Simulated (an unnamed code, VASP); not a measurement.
## One calculation of TiH, two programs

File INCAR:

```
SYSTEM = TiH
PREC = Accurate ; ENCUT = 520
EDIFF = 1E-7 ; ISMEAR = 0
SIGMA = 0.15 ; LREAL = .False.
LASPH = .True. ; NELM = 100
ALGO = Normal ; ISIF = 2
LWAVE = .False. ; LCHARG = .True.
LELF = .True. ; LVHAR = .True.
NBANDS = 14
```

The input KPOINTS:

```
regular mesh
0
Gamma
  18 18 18
  0 0 0
```

The input POSCAR:

```
TiH
1.0
    0.0000000000      2.0516219871      2.0516219871
    2.0994247794      0.0000000000      2.0516219871
    2.0994247794      2.0516219871      0.0000000000
Ti H
1 1
Direct
   -0.0003818299      0.0003818299      0.0003818299
    0.5181319952      0.4818680048      0.4818680048
```

Input for the unnamed code:

```yaml
crystal:
  lattice:
    - [0.0, 2.0516219871, 2.0516219871]
    - [2.0994247794, 0.0, 2.0516219871]
    - [2.0994247794, 2.0516219871, 0.0]
  atoms:
    - { symbol: Ti, position: [-0.0003818299, 0.0003818299, 0.0003818299] }
    - { symbol: H, position: [0.5181319952, 0.4818680048, 0.4818680048] }
basis:
  ecutwfc: 520.0
kpoints:
  mp_grid: { grid: [18, 18, 18] }
hamiltonian:
  xc: lda
scf:
  occupations: { method: gaussian, width: 0.15 }
output:
  forces: true
  stress: true
  eigenvalues: true
```

Change from the starting cell: mode 4 frozen in at -0.074 Å, normal strain along x +0.0233.

Alike in both runs: task single point; functional LDA; k mesh 18 × 18 × 18; occupations gaussian, width 0.15 eV; no spin polarisation.

```csv
,VASP,unnamed code
version,VASP 6.6.1,unnamed code
potentials or method,"VASP PAW LDA potentials, release 64 (Ti_sv, H)","scalar-relativistic, plane waves, PAW"
plane-wave cutoff (eV),520,520
valence electrons in the cell,13,13
```

The unnamed code gave:

* gap on the k mesh at the Fermi level (eV): none
* pressure (GPa): -3.3
* traceless stress, the component that is largest in VASP (GPa): 1.30
* rms of the force components (eV/Å): 0.103

Q: Which values does VASP return?

A: gap on the k mesh at the Fermi level (eV): none; pressure (GPa): -3.2; traceless stress, the component that is largest in VASP (GPa): 1.30; rms of the force components (eV/Å): 0.104.

LDA's correlation is that of Perdew and Zunger in VASP and of Perdew and Wang (1992) in the unnamed code. Atom by atom the forces differ by 0.001 eV/Å (rms over components). A gap of «none» marks a metal or a gap that the smearing closes.

Time and hardware:

- unnamed code: 4.5 s of wall time on 1 thread of an AMD EPYC 9R45 (Zen 5), started by `dft run input.yaml --threads 1 --pin off --max-ram 2048MiB --backend cpu --events-out ev --progress --plain --runs-dir out`.

Each run was timed once on a shared host, so it is rough. A run may also have computed things that aren't shown. The unnamed code was a development build. These times show the scale of the cost.
